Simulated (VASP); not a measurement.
Wanted: the native input for a VASP 6.6.1 run.

| Property | Result |
| --- | --- |
| Task | single point |
| Functional | PBE |
| Potentials or basis | VASP PAW PBE potentials, release 64 (V_sv, O) |
| Cutoff | 520 eV |
| k mesh | 3 × 3 × 4 |
| Occupations | gaussian, width 0.1 eV |
| Spin | collinear spin, ferromagnetic start |
| Starting moments | [2.0, 2.0, 0.0, 0.0, 0.0, 0.0, 0.0] μB |
| Dipole correction | no |
| Further INCAR settings | ALGO = Fast; EDIFF = 1e-06; NBANDS = 41 |

The structure of V2O5 lies in POSCAR:

```
V2O5
1.0
    6.9926752600      0.0000000000      0.0000000000
   -3.4963376300      6.0558344100      0.0000000000
    0.0000000000      0.0000000000      4.2080885900
V O
2 5
Direct
    0.3333333300      0.6666666700      0.5000000000
    0.6666666700      0.3333333300      0.5000000000
    0.3333333300      0.6666666700      0.0000000000
    0.0000000000      0.5000000000      0.5000000000
    0.5000000000      0.5000000000      0.5000000000
    0.5000000000      0.0000000000      0.5000000000
    0.6666666700      0.3333333300      0.0000000000
```

The cell was generated, and may not be a known phase.

The input as run:

INCAR

```
  PREC = Accurate
  ENCUT = 520
  EDIFF = 1E-6
  ISMEAR = 0
  SIGMA = 0.1
  LREAL = False
  LASPH = True
  NELM = 150
  ALGO = Fast
  ISIF = 2
  LWAVE = False
  LCHARG = False
  ISPIN = 2
  MAGMOM = 2 2 0 0 0 0 0
  LORBIT = 11
  LMAXMIX = 4
  GGA = PE
  NBANDS = 41
```

KPOINTS

```
regular mesh
0
Gamma
  3 3 4
```

Potentials or basis: VASP PAW PBE potentials, release 64 (V_sv, O).

The run is started by

```bash
$ cat potpaw_PBE.64/V_sv/POTCAR potpaw_PBE.64/O/POTCAR > POTCAR
$ mpirun -np 1 vasp_std > vasp.out
```

Results of the run:

* Pressure: -22.0 GPa
* Band gap on the k mesh: 0.03 eV (least direct gap 0.26 eV)
* Net moment: 0.00 μB per cell
* Valence electrons inside the program's atomic spheres: V 10.99; O 4.81, 4.85 (each value once)

Caveat: the stress differs along the axes, from -26 to -20 GPa; the moments typed at the start vanished in this run; semilocal functionals underestimate gaps, and a narrow one can read as zero.

Wall time 4.1 min on 1 thread of Oxide Virtual Turin-like Processor, with other jobs on the host, peak memory 0.36 GiB.
